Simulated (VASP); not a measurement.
Runs of VASP 6.6.1 on AlSn. The structure is that of space group P-6m2 (No. 187), or close to it. The cells are those of the table. 

```tsv
level	cell	k mesh	cutoff (eV)	smearing	grid for exact exchange (PRECFOCK)	share of exact exchange	screening parameter	gap on the mesh (eV)	pressure (GPa)	largest force (eV/Å)
PBE	a = 4.198, b = 4.198, c = 3.307 Å, angles 90.0, 90.0, 120.0°, 2 atoms	6 × 6 × 7	500	fermi-dirac 0.05 eV	-	-	-	none	-0.3	-
PBE	a = 4.198, b = 4.198, c = 3.307 Å, angles 90.0, 90.0, 120.0°, 2 atoms	7 × 7 × 8	500	gaussian 0.021 eV	-	-	-	none	0.2	-
PBE	a = 4.198, b = 4.235, c = 3.307 Å, angles 90.0, 90.0, 120.9°, 2 atoms	6 × 6 × 7	500	fermi-dirac 0.05 eV	-	-	-	none	-0.3	0.08
PBE	a = 4.198, b = 4.198, c = 3.307 Å, angles 90.0, 90.0, 120.0°, 2 atoms	7 × 7 × 8	500	gaussian 0.024 eV	-	-	-	none	0.2	-
PBE	a = 4.198, b = 4.162, c = 3.307 Å, angles 90.0, 90.0, 119.1°, 2 atoms	6 × 6 × 7	500	fermi-dirac 0.05 eV	-	-	-	none	-0.3	0.08
HSE06	a = 4.198, b = 4.198, c = 3.307 Å, angles 90.0, 90.0, 120.0°, 2 atoms	4 × 4 × 4	400	gaussian 0.05 eV	Normal	0.25	0.2079 1/Å	none	(a)	-
HSE06	a = 4.198, b = 4.198, c = 3.307 Å, angles 90.0, 90.0, 120.0°, 2 atoms	4 × 4 × 6	520	fermi-dirac 0.05 eV	Normal	0.25	0.2079 1/Å	none	-1.2	-
```

Alike in all rows: task single point; potentials or basis VASP PAW PBE potentials, release 64 (Sn_d, Al); no spin polarisation.

Question: Estimate the missing entries.

Answer: (a) 0.6.

Caveats: some runs use coarse meshes; spin-orbit coupling is left out, which moves the levels of the heavy elements; the PAW data sets were made with another functional, which shifts forces and pressure a little (at least some runs).

A k mesh can miss the band edges, and the runs leave out spin-orbit coupling on Sn.

A gap of «none» marks levels without a gap at the run's occupations.

Wall times with 2 atoms in the input: PBE single point (5 runs), 8.7 to 59 s each; HSE06 single point (2 runs), 6.2 to 25 min each. They ran on one MPI rank of various Intel Xeon processors. Launch command: `mpirun -np 1 vasp_std > vasp.out`. The times give a sense of scale, and aren't a controlled comparison. The hosts were shared with other jobs, which can slow a run.
